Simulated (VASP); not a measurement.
Set up this calculation in VASP 6.6.1, as the native input.

| Item | Value |
| --- | --- |
| Task | single point |
| Functional | PBE |
| Potentials or basis | VASP PAW PBE potentials, release 64 (Si) |
| Cutoff | 520 eV |
| k mesh | 2 × 2 × 2 |
| Occupations | fermi-dirac, width 0.05 eV |
| Spin | no spin polarisation |
| Dipole correction | no |
| Further INCAR settings | LREAL = Auto; ALGO = Normal; EDIFF = 1e-06; NBANDS = 48 |

The structure of Si (a cell with a defect) lies in POSCAR:

```
Si
1.0
    0.0000000000      5.4300000000      5.4300000000
    5.4300000000      0.0000000000      5.4300000000
    5.4300000000      5.4300000000      0.0000000000
Si
17
Direct
    0.0126964088     -0.0045301105     -0.0039089319
    0.1247237569      0.1150556169      0.1359613260
    0.0056098527     -0.0183925414      0.5076802026
    0.1504708103      0.1147172192      0.6197816759
   -0.0110976059      0.4881162063      0.0345915285
    0.1247307551      0.6239906077      0.1359456722
    0.0056029466      0.5048329650      0.5076616943
    0.1136818600      0.6128470534      0.6603319521
    0.4962052486     -0.0045348987     -0.0039326888
    0.6426396869      0.1419240331      0.0732317680
    0.5173167587      0.0166418048      0.4491749540
    0.6155350829      0.1146918048      0.6197544199
    0.4962081031      0.5119804788     -0.0039281768
    0.6158525783      0.6239906998      0.1358914365
    0.4824439227      0.5048442910      0.5076050645
    0.6154870166      0.6497976980      0.6197588398
    0.7802777164      0.2796390424      0.6602432781
```

These files were run (other wordings do the same):

INCAR

```
SYSTEM = Si
  PREC = Accurate
  ENCUT = 520
  EDIFF = 1E-6
  ISMEAR = -1
  SIGMA = 0.05
  LREAL = Auto
  LASPH = .True.
  NELM = 80
  ALGO = Normal
  ISIF = 2
  LWAVE = .False.
  LCHARG = .True.
  GGA = PE
  LELF = .True.
  LVHAR = .True.
  NBANDS = 48
```

KPOINTS

```
Automatic mesh
0
Gamma
  2 2 2
  0 0 0
```

Potentials or basis: VASP PAW PBE potentials, release 64 (Si).

Run with:

```sh
$ cat potpaw_PBE.64/Si/POTCAR > POTCAR
$ mpirun -np 1 vasp_std > vasp.out
```

It gave:

```yaml
Pressure: 4.8 GPa
Largest_force: 0.503 eV/Å
Band_gap_on_the_k_mesh: zero (band 34 reaches 6.83 eV, above the bottom of band 35 at 6.77 eV)
```

Caveat: the k points lie up to 0.50 Å⁻¹ apart.

Run time: 4 min on 1 thread of Intel(R) Xeon(R) Platinum 8488C (Sapphire Rapids), on a shared host, peak memory 0.47 GiB.
